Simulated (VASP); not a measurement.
## Mg2C: relaxation of cell and atoms with PBE

The system is Mg2C.

```
Mg C
1.0
     0.00000    2.88794    2.88794
     2.88794    0.00000    2.88794
     2.88794    2.88794    0.00000
Mg C
2 1
Direct
  0.25000 0.25000 0.25000
  0.75000 0.75000 0.75000
  0.00000 0.00000 0.00000
```

The cell was built from a structure type or drawn by symmetry, and may not be a known phase.

```
Program                : VASP 6.6.1
Task                   : relaxation of cell and atoms
Functional             : PBE
Potentials or basis    : VASP PAW PBE potentials, release 64 (Mg, C)
Cutoff                 : 600 eV
k mesh                 : 6 × 6 × 6
Occupations            : gaussian, width 0.1 eV
Spin                   : no spin polarisation
Dipole correction      : no
Further INCAR settings : ALGO = Normal; EDIFF = 1e-07; IBRION = 2; EDIFFG = -0.04; NSW = 90; ISIF = 3
```

* Relaxed volume: 13.53 Å³/atom
* Relaxed cell: a = 3.857 Å, b = 3.857 Å, c = 3.857 Å, α = 60.00°, β = 60.00°, γ = 60.00°
* Space group after relaxing (to 0.1 Å): Fm-3m (No. 225)
* Energy gained by relaxing: 102.3 meV/atom
* Ionic steps: 3
* Pressure after relaxing: 0.0 GPa
* Band gap on the k mesh: 0.73 eV (least direct gap 1.38 eV)

The path:
```csv
step,energy change (eV),largest force (eV/Å),pressure (GPa),volume (Å³)
1,0.0000,0.0000,-11.15,48.17
2,-0.3064,0.0000,-0.51,40.79
3,-0.3068,0.0000,-0.02,40.58
```

Final structure:
```
Mg C
1.0
     0.00000    2.72738    2.72738
     2.72738    0.00000    2.72738
     2.72738    2.72738    0.00000
Mg C
2 1
Cartesian
  1.3637 1.3637 1.3637
  4.0911 4.0911 4.0911
  0.0000 0.0000 0.0000
```

Levels at points of the mesh, in eV from the valence-band top:
| k point | band 1 | band 2 | band 3 | band 4 | band 5 | band 6 | band 7 | band 8 |
| --- | --- | --- | --- | --- | --- | --- | --- | --- |
| (0.00, 0.00, 0.00) | -10.63 | 0.00 | 0.00 | 0.00 | 1.38 | 6.50 | 6.50 | 6.50 |
| (0.50, 0.00, 0.00) | -9.13 | -4.71 | -0.42 | -0.42 | 3.32 | 5.55 | 5.55 | 5.83 |
| (0.50, 0.50, 0.00) | -8.65 | -4.02 | -1.52 | -1.52 | 0.73 | 4.02 | 8.83 | 9.22 |

It took 43 s on 1 thread of Intel Xeon 8259CL, with other jobs on the host, peak memory 0.21 GiB.

Caveat: the volume moved by over 15 % at a fixed basis, so the end points are rough. A k mesh can miss the band edges.
